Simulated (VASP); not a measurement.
# ZrSi3O8 (Cm) in VASP: single point with PBE

Aim: the single point of ZrSi3O8 with PBE.

Program: VASP 6.6.1. These are calculated values, not measurements. Logs are shortened: lines on timing, memory, paths and dates and some standing lists are left out, and cuts for length are marked.

**1. The cell of the first run**

The structure is monoclinic, space group Cm (No. 8). The conventional cell has a = 9.677 Å, b = 3.622 Å, c = 7.261 Å, α = 90.00°, β = 110.41°, γ = 90.00°. Within 2.6 Å of Zr (site symmetry m) lie 6 O at 1.94 to 2.15 Å. Si (site symmetry m) has 6 O at 1.78 to 1.86 Å within 2.4 Å. Within 2.3 Å of Si (site symmetry m) lie 6 O at 1.73 to 1.86 Å. Within 2.2 Å of Si (site symmetry m) lie 6 O at 1.69 to 1.90 Å. Within 2.4 Å of O (site symmetry m) lie 3 Si at 1.78 to 1.86 Å and 2 O at 2.28 Å. O (site symmetry m) has 2 Si at 1.85 to 1.90 Å and 1 Zr at 2.10 Å and 7 O at 2.37 to 2.68 Å within 2.7 Å. Within 2.4 Å of O (site symmetry m) lie 2 Si at 1.73 to 1.83 Å and 1 Zr at 2.00 Å and 2 O at 2.17 to 2.37 Å. Within 2.4 Å of O (site symmetry m) lie 3 Si at 1.82 to 1.86 Å and 2 O at 2.28 Å.

**2. Single point, PBE**

INCAR

```
SYSTEM = ZrSi3O8
ALGO     = Normal         ! electronic algorithm
EDIFF    = 1E-6           ! SCF threshold, eV
ENCUT    = 520            ! plane-wave cutoff, eV
GGA      = PE             ! functional
ISIF     = 2              ! what is computed and relaxed
ISMEAR   = -1             ! smearing method
LASPH    = .TRUE.         ! aspherical terms in the spheres
LCHARG   = .FALSE.        ! write CHGCAR
LREAL    = .FALSE.        ! projectors in reciprocal space
LWAVE    = .FALSE.        ! write WAVECAR
NBANDS   = 48             ! bands
NELM     = 60             ! most SCF steps
PREC     = Accurate       ! precision mode
SIGMA    = 0.02           ! smearing width, eV
```

KPOINTS

```
k-points
0
G
  8 8 4
  0 0 0
```

POSCAR

```
ZrSi3O8
1.0
    4.8386749334     -1.8110614523      0.0222727493
    4.8386749334      1.8110614523      0.0222727493
   -2.5636636763      0.0000000000      6.7938350381
Zr Si O
1 3 8
Direct
   -0.0075633753     -0.0075633753      0.0079040027
    0.2665602671      0.2665602671      0.3842614597
    0.0111306661      0.0111306661      0.5060425243
    0.2337541163      0.2337541163      0.8584982718
    0.4630437768      0.4630437768      0.4809643117
    0.2237154203      0.2237154203      0.1157254519
    0.0653629192      0.0653629192      0.3021325843
    0.8110382692      0.8110382692      0.4047237218
    0.4196695528      0.4196695528      0.9459733326
    0.2135380568      0.2135380568      0.6059017059
    0.0444622306      0.0444622306      0.7573899889
    0.7552881002      0.7552881002      0.8804826446
```

Potentials or basis: VASP PAW PBE potentials, release 64 (Zr_sv, Si, O).

Command:

```
cat potpaw_PBE.64/Zr_sv/POTCAR potpaw_PBE.64/Si/POTCAR potpaw_PBE.64/O/POTCAR > POTCAR
mpirun -np 1 vasp_std > vasp.out
```

OUTCAR:

```text
SYSTEM = ZrSi3O8
   EDIFF = 1E-6
   ENCUT = 520
   GGA = PE
   ISIF = 2
   ISMEAR = -1
   LASPH = .TRUE.
   LREAL = .FALSE.
   NELM = 60
   PREC = Accurate

 ion  position               nearest neighbor table
   1  0.992  0.992  0.008-   9 1.94   9 1.94   7 2.00  11 2.05   6 2.10  12 2.15   4 2.90   4 2.97
                             4 2.97   2 3.07
   2  0.267  0.267  0.384-   5 1.78   7 1.83   6 1.85  10 1.85   8 1.86   8 1.86   3 2.86   3 2.86
                             3 2.90   1 3.07
   3  0.011  0.011  0.506-   7 1.73  11 1.74   8 1.82  10 1.84   5 1.86   5 1.86   4 2.71   2 2.86
                             2 2.86   2 2.90
   4  0.234  0.234  0.858-   9 1.69  11 1.72  10 1.78  12 1.82  12 1.82   6 1.90   3 2.71   1 2.90
                             1 2.97   1 2.97
   5  0.463  0.463  0.481-   2 1.78   3 1.86   3 1.86
   6  0.224  0.224  0.116-   2 1.85   4 1.90   1 2.10
   7  0.065  0.065  0.302-   3 1.73   2 1.83   1 2.00
   8  0.811  0.811  0.405-   3 1.82   2 1.86   2 1.86
   9  0.420  0.420  0.946-   4 1.69   1 1.94   1 1.94
  10  0.214  0.214  0.606-   4 1.78   3 1.84   2 1.85
  11  0.044  0.044  0.757-   4 1.72   3 1.74   1 2.05
  12  0.755  0.755  0.880-   4 1.82   4 1.82   1 2.15

  LATTYP: Found a base centered monoclinic cell.
 ALAT       =     9.6774523892
 B/A-ratio  =     0.3742847558
 C/A-ratio  =     0.7503466307
 COS(beta)  =    -0.3487411645

  Lattice vectors:

 A1 = (   4.8386749334,  -1.8110614523,   0.0222727493)
 A2 = (   4.8386749334,   1.8110614523,   0.0222727493)
 A3 = (  -2.5636636763,   0.0000000000,   6.7938350381)

Analysis of symmetry for initial positions (statically):
=====================================================================
 Subroutine PRICEL returns:
 Original cell was already a primitive cell.

 Routine SETGRP: Setting up the symmetry group for a
 base centered monoclinic supercell.

 Subroutine GETGRP returns: Found  2 space group operations
 (whereof  2 operations were pure point group operations)
 out of a pool of  4 trial point group operations.

The static configuration has the point symmetry C_1h.

Analysis of symmetry for dynamics (positions and initial velocities):
=====================================================================
 Subroutine PRICEL returns:
 Original cell was already a primitive cell.

 Routine SETGRP: Setting up the symmetry group for a
 base centered monoclinic supercell.

 Subroutine GETGRP returns: Found  2 space group operations
 (whereof  2 operations were pure point group operations)
 out of a pool of  4 trial point group operations.

[... 123 lines left out ...]
   NSW    =      0    number of steps for IOM
   IBRION =     -1    ionic relax: 0-MD 1-quasi-New 2-CG
   NFREE  =      0    steps in history (QN), initial steepest desc. (CG)
   ISIF   =      2    stress and relaxation
   ISYM   =      2    0-nonsym 1-usesym 2-fastsym
   POTIM  = 0.5000    time-step for ionic-motion
   TEBEG  =    0.0;   TEEND  =   0.0 temperature during run
   PSTRESS=    0.0 pullay stress
   NELECT =      72.0000    total number of electrons
   NUPDOWN=      -1.0000    fix difference up-down
   EMIN   =  10.00;   EMAX   =-10.00  energy-range for DOS
   EFERMI =   0.00;   METHOD = LEGACY
   ISMEAR =    -1;   SIGMA  =   0.02  broadening in eV -4-tet -1-fermi 0-gaus
   EFERMI_NEDOS =   21; number of points for ismear=-14 and -15
   IALGO  =     38    algorithm
   IMIX   =      4    mixing-type and parameters
     AMIX     =   0.40;   BMIX     =  1.00
     AMIX_MAG =   1.60;   BMIX_MAG =  1.00
  volume/ion in A,a.u.               =       9.94        67.08
  Fermi-wavevector in a.u.,A,eV,Ry     =   1.383565  2.614559 26.044979  1.914252
  Thomas-Fermi vector in A             =   2.508151
   LORBIT       =      0    0 simple, 1 ext, 2 COOP (PROOUT), +10 PAW based schemes
   GGA     = PE    functional components
[... 5 lines left out ...]
 non-spin polarized calculation
  energy-cutoff  :      520.00
  volume of cell :      119.28
 maximum number of plane-waves:      3244
 NGX is ok and might be reduce to    40
   NGX = 19   NGY = 19   NGZ = 27

 number of electron      71.9999994 magnetization

 Free energy of the ion-electron system (eV)
  ---------------------------------------------------
  ext. energy  EPLUGINS =         0.00000000
  ---------------------------------------------------
  free energy    TOTEN  =       -95.97190488 eV

  energy without entropy =      -95.97190488  energy(sigma->0) =      -95.97190488

 E-fermi :   6.0737     XC(G=0): -11.0724

 val. band max:        5.6562304722   @ k =  -0.2500   0.2500   0.0000
 cond. band min:       9.7437633118   @ k =   0.5000   0.3750   0.5000
 fundamental gap:      4.0875328397
 Fermi energy:         6.0736908787

 k-point     1 :       0.0000    0.0000    0.0000
  band No.  band energies     occupation
      1     -42.0167      2.00000
      2     -20.5453      2.00000
      3     -20.4523      2.00000
      4     -20.3652      2.00000
      5     -15.2215      2.00000
      6     -13.8709      2.00000
[... 1213 lines left out ...]
     47      16.1248      0.00000
     48      16.6573      0.00000

 [... further k-points ...]
[... 5 lines left out ...]
  --------------------------------------------------------------------------------------
  -------------------------------------------------------------------------------------
  Total        5.5479200      4.8105600      5.1328397      0.0000000      0.0000000      0.3481160
  in kB       74.5216465     64.6171626     68.9461397      0.0000000      0.0000000      4.6760192
  external PRESSURE =      69.3616496 kB  Pullay stress =       0.0000000 kB

 VOLUME and BASIS-vectors are now :
 -----------------------------------------------------------------------------
  energy-cutoff  :      520.00
  volume of cell :      119.28
      direct lattice vectors                 reciprocal lattice vectors
     4.838674933 -1.811061452  0.022272749     0.103154898 -0.276081189  0.038925653
     4.838674933  1.811061452  0.022272749     0.103154898  0.276081189  0.038925653
    -2.563663676  0.000000000  6.793835038    -0.000676361  0.000000000  0.146937044

 POSITION                                       TOTAL-FORCE (eV/Angst)
 -----------------------------------------------------------------------------------
      9.58389      0.00000      0.09791         0.045643      0.000000      0.029093
      1.59448      0.00000      2.62248        -0.028724      0.000000     -0.043638
     -1.18961      0.00000      3.43847        -0.020500      0.000000     -0.017524
      0.06122      0.00000      5.84291        -0.081395      0.000000      0.098975
      3.24801      0.00000      3.28822         0.125932      0.000000      0.046125
      1.86829      0.00000      0.79619         0.014558      0.000000     -0.020350
     -0.14203      0.00000      2.05555         0.008842      0.000000     -0.203804
      6.81113      0.00000      2.78575        -0.095568      0.000000     -0.046518
      1.63613      0.00000      6.44548         0.210263      0.000000      0.045271
      0.51315      0.00000      4.12591         0.106890      0.000000     -0.017383
     -1.51142      0.00000      5.14756        -0.297726      0.000000      0.099303
      5.05193      0.00000      6.01550         0.011785      0.000000      0.030450
 -----------------------------------------------------------------------------------
    total drift:                                0.000348     -0.000000      0.000070

  FREE ENERGIE OF THE ION-ELECTRON SYSTEM (eV)
  ---------------------------------------------------
  free  energy   TOTEN  =       -95.9719048847 eV

  energy  without entropy=      -95.9719048847  energy(sigma->0) =      -95.97190488
```

OSZICAR:

```text
N       E                     dE             d eps       ncg     rms          rms(c)
DAV:   1     0.486375436751E+03    0.48638E+03   -0.40157E+04  7488   0.147E+03
DAV:   2    -0.762721934168E+02   -0.56265E+03   -0.54713E+03  8952   0.357E+02
DAV:   3    -0.108397340606E+03   -0.32125E+02   -0.31973E+02 10808   0.856E+01
DAV:   4    -0.109232139020E+03   -0.83480E+00   -0.83363E+00 11224   0.114E+01
DAV:   5    -0.109241444167E+03   -0.93051E-02   -0.93045E-02  9864   0.130E+00    0.403E+01
DAV:   6    -0.957416698516E+02    0.13500E+02   -0.50756E+01  8800   0.388E+01    0.161E+01
DAV:   7    -0.959464206676E+02   -0.20475E+00   -0.30988E+00 10280   0.776E+00    0.954E+00
DAV:   8    -0.959678329406E+02   -0.21412E-01   -0.31674E-01  9616   0.326E+00    0.209E+00
DAV:   9    -0.959697893466E+02   -0.19564E-02   -0.55242E-02  9480   0.132E+00    0.648E-01
DAV:  10    -0.959712200483E+02   -0.14307E-02   -0.79202E-03  8872   0.569E-01    0.377E-01
DAV:  11    -0.959717666173E+02   -0.54657E-03   -0.90485E-04  9216   0.197E-01    0.113E-01
DAV:  12    -0.959718740566E+02   -0.10744E-03   -0.18102E-04  9472   0.708E-02    0.409E-02
DAV:  13    -0.959719000855E+02   -0.26029E-04   -0.39450E-05  8952   0.385E-02    0.123E-02
DAV:  14    -0.959719045029E+02   -0.44174E-05   -0.79614E-06  9280   0.182E-02    0.833E-03
DAV:  15    -0.959719048847E+02   -0.38188E-06   -0.28754E-06  7768   0.102E-02
   1 F= -.95971905E+02 E0= -.95971905E+02  d E =-.308683E-10
```

stdout:

```text
POSCAR found type information on POSCAR ZrSiO
 POSCAR found :  3 types and      12 ions
 scaLAPACK will be used
 LDA part: xc-table for (Slater+PW92), standard interpolation
 POSCAR, INCAR and KPOINTS ok, starting setup
 FFT: planning ... GRIDC
 FFT: planning ... GRID_SOFT
 FFT: planning ... GRID
 WAVECAR not read
 entering main loop
```

Wall time 11 min (1 thread of Intel Xeon Platinum 8375C at 2.90GHz (Ice Lake), shared host); peak memory 0.51 GiB.

What came out:

```yaml
Free_energy: -95.9719 eV
Pressure: 6.9 GPa
Largest_force: 0.314 eV/Å
Band_gap_on_the_k_mesh: 4.09 eV (least direct gap 4.14 eV)
```

Forces on the atoms (eV/Å):
```
Zr   0.046  0.000  0.029
Si  -0.029  0.000 -0.044
Si  -0.021  0.000 -0.018
Si  -0.081  0.000  0.099
O    0.126  0.000  0.046
O    0.015  0.000 -0.020
O    0.009  0.000 -0.204
O   -0.096  0.000 -0.047
O    0.210  0.000  0.045
O    0.107  0.000 -0.017
O   -0.298  0.000  0.099
O    0.012  0.000  0.030
```

Stress tensor (GPa, compression positive):
```
7.45 0.00 0.47
0.00 6.46 0.00
0.47 0.00 6.89
```

Caveat: the cell stands under pressure. A k mesh can miss the band edges.
